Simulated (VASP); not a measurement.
## Ti18B (a cell with a defect): single point with PBEsol

The system is Ti18B (a cell with a defect).

```
Ti B
1.0
     4.35065   -2.51185   -4.59099
    -4.35065   -2.51185   -4.59099
     0.00000    5.02370   -4.59099
Ti B
18 1
Direct
  0.14634 0.46670 0.13773
  0.79450 0.48332 0.48297
  0.49875 0.13119 0.13116
  0.46968 0.47517 0.80358
  0.14570 0.13717 0.46782
  0.79521 0.77542 0.14023
  0.79306 0.14075 0.77433
  0.46925 0.80436 0.47442
  0.13174 0.80543 0.80634
  0.20902 0.19289 0.86522
  0.85798 0.22249 0.22397
  0.53607 0.85509 0.85600
  0.51777 0.20252 0.52283
  0.20681 0.86573 0.19235
  0.86590 0.51434 0.86431
  0.86543 0.86300 0.51701
  0.51839 0.52369 0.20204
  0.19155 0.53006 0.52977
  0.96782 0.01688 0.01366
```

This cell differs from its parent crystal: with an interstitial atom, then relaxed in part.

```
Program                : VASP 6.6.1
Task                   : single point
Functional             : PBEsol
Potentials or basis    : VASP PAW PBE potentials, release 64 (Ti_sv, B)
Cutoff                 : 520 eV
k mesh                 : 4 × 4 × 4, shifted
Occupations            : gaussian, width 0.1 eV
Spin                   : no spin polarisation
Dipole correction      : no
Second try             : timeout
Further INCAR settings : ALGO = Normal; EDIFF = 1e-06; NBANDS = 124
```

```yaml
Pressure: 3.2 GPa
Largest_force: 0.020 eV/Å
Band_gap_on_the_k_mesh: zero (an odd number of electrons rules out a gap without spin polarisation)
```

Forces in eV/Å, atoms in the order of the input:
```
Ti   0.003  0.005  0.001
Ti  -0.007  0.004 -0.001
Ti  -0.009  0.005  0.001
Ti   0.005 -0.007 -0.001
Ti  -0.002 -0.005  0.000
Ti   0.006  0.000  0.010
Ti   0.002 -0.005  0.011
Ti   0.008  0.000 -0.002
Ti   0.001 -0.001  0.008
Ti   0.007 -0.002 -0.009
Ti  -0.008  0.005 -0.018
Ti   0.007 -0.005 -0.001
Ti  -0.004 -0.004 -0.002
Ti   0.005 -0.004 -0.008
Ti  -0.007 -0.003  0.004
Ti   0.000  0.007  0.004
Ti   0.002  0.005 -0.001
Ti   0.004 -0.002  0.004
B   -0.012  0.006  0.000
```

Stress tensor (GPa, compression positive):
```
 2.40  0.00  0.42
 0.00  2.37 -0.31
 0.42 -0.31  4.74
```

Levels at points of the mesh, in eV from the Fermi level:
| k point | band 107 | band 108 | band 109 | band 110 | band 111 | band 112 | band 113 | band 114 |
| --- | --- | --- | --- | --- | --- | --- | --- | --- |
| (0.12, 0.12, 0.12) | -0.33 | -0.28 | -0.19 | 0.32 | 0.33 | 0.46 | 0.52 | 0.55 |

It took 12 min on 8 MPI ranks on Intel(R) Xeon(R) Platinum 8375C CPU @ 2.90GHz (Ice Lake) (shared host), peak memory 0.89 GiB a rank.

Caveat: the cell differs from its parent crystal (with an interstitial atom, then relaxed in part); the PAW data sets were made with another functional, which shifts forces and pressure a little.
